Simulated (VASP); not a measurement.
# BeTe: single point with PBE0

Crystal: BeTe.

```
Be Te
1.0
     4.03085    0.00000    0.00000
    -2.01543    3.49082    0.00000
     0.00000    0.00000    8.14404
Be Te
2 2
Direct
  0.33333 0.66667 0.25000
  0.66667 0.33333 0.75000
  0.66667 0.33333 0.25000
  0.33333 0.66667 0.75000
```

```
Program                            : VASP 6.6.1
Task                               : single point
Functional                         : PBE0
Potentials or basis                : VASP PAW PBE potentials, release 64 (Be, Te)
Cutoff                             : 520 eV
k mesh                             : 6 × 6 × 2
Occupations                        : gaussian, width 0.01 eV
Spin                               : no spin polarisation
Dipole correction                  : no
Grid for exact exchange (PRECFOCK) : Normal
Further INCAR settings             : ALGO = Normal; EDIFF = 1e-07; NBANDS = 16
Share of exact exchange            : 0.25
```

The pressure is -0.5 GPa and the band gap on the k mesh is 4.29 eV (least direct gap 4.42 eV).

Stress tensor (GPa, compression positive):
```
-0.69  0.00  0.00
 0.00 -0.69  0.00
 0.00  0.00 -0.02
```

Levels at points of the mesh, in eV from the valence-band top:
```
           k point  band 4  band 5  band 6  band 7  band 8  band 9  band 10  band 11  band 12  band 13
(0.00, 0.00, 0.00)   -0.77   -0.73   -0.73   -0.54   -0.54    5.00     5.16     6.22     6.22     6.59
(0.50, 0.00, 0.00)   -4.97   -2.26   -2.01   -1.26   -0.10    4.32     4.54     5.09     5.74     8.78
(0.00, 0.00, 0.50)   -2.29   -0.64   -0.64   -0.64   -0.64    5.37     5.37     6.39     6.39     6.39
(0.50, 0.00, 0.50)   -5.08   -2.14   -2.14   -0.53   -0.53    4.33     4.33     4.83     4.83    10.13
```

It took 24 min on 1 thread of AMD EPYC 9R45 96-Core Processor (Zen 5) (shared host), peak memory 0.24 GiB.

Caveat: the PAW data sets were made with another functional, which shifts forces and pressure a little; spin-orbit coupling is left out, which moves the levels of the heavy elements. A k mesh can miss the band edges.
